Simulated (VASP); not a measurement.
DyO:

```
CELL_PARAMETERS angstrom
2.77066 0.00000 0.00000
0.00000 2.77066 0.00000
0.00000 0.00000 2.77066
ATOMIC_POSITIONS crystal
Dy 0.00000 0.00000 0.00000
O 0.50000 0.50000 0.50000
```

Base run:

| Property | Result |
| --- | --- |
| Program | VASP 6.6.1 |
| Functional | LDA |
| Potentials or basis | VASP PAW PBE potentials, release 64 (Dy, O) |
| Cutoff | 600 eV |
| k mesh | 7 × 7 × 7 |
| Occupations | gaussian, width 0.05 eV |
| Spin | collinear spin, ferromagnetic start |
| Starting moments | [4.99, 0.03] μB |
| Hubbard terms | Dy f U = 1.0 eV |

Its results: pressure 29.7 GPa.

Task: The run is repeated on the same cell with these changes: spin from collinear spin, ferromagnetic start to no spin polarisation; further incar settings from ALGO = Normal; EDIFF = 1e-06; NBANDS = 24 to ALGO = Normal; EDIFF = 1e-06; NBANDS = 20. What comes out?

Result: Pressure 23.7 GPa.

Caveats: the cell stands under pressure; the PAW data sets were made with another functional, which shifts forces and pressure a little; the magnetic or orbital state may not be the lowest (at least some runs); U without spin polarisation on a metal has little footing (at least some runs).

Timing: of two timed runs behind this (LDA+U single point; inputs of 2 atoms), the shorter needed 16 s of wall time and the longer 19 s, on one MPI rank of Intel Xeon 8481C. Launch command: `mpirun -np 1 vasp_std > vasp.out`. The hosts were shared with other jobs.
